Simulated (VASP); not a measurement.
Li2O, 3 atoms in the cell. It takes space group I4mm (No. 107, tetragonal). Conventional cell: a = 3.271 Å, b = 3.271 Å, c = 4.626 Å, α = 90.00°, β = 90.00°, γ = 90.00°. Li (site symmetry 2mm) has 4 O at 1.95 to 2.06 Å and 6 Li at 2.31 Å within 2.6 Å. O (site symmetry 4mm) has 8 Li at 1.95 to 2.06 Å within 2.6 Å.  This cell differs from its parent crystal: atoms displaced along a vibrational mode.

```yaml
Program: VASP 6.6.1
Task: single point
Functional: PBE
Potentials_or_basis: VASP PAW PBE potentials, release 64 (Li_sv, O)
Cutoff: 750 eV
k_mesh: 8 × 8 × 8
Occupations: gaussian, width 0.05 eV
Spin: no spin polarisation
Dipole_correction: no
Further_INCAR_settings: ALGO = Normal; EDIFF = 1e-06; NBANDS = 13
```

Potentials or basis: VASP PAW PBE potentials, release 64 (Li_sv, O).

Launch:

```sh
$ cat potpaw_PBE.64/Li_sv/POTCAR potpaw_PBE.64/O/POTCAR > POTCAR
$ mpirun -np 1 vasp_std > vasp.out
```

Hardware: 1 thread of Intel Xeon 8259CL (shared host).

**Question.** How long does it take, and how much memory?

**Answer.** Run time: 46 s on 1 thread of Intel Xeon 8259CL (shared host), peak memory 0.17 GiB. Counts: scf iterations 13, k points 59.
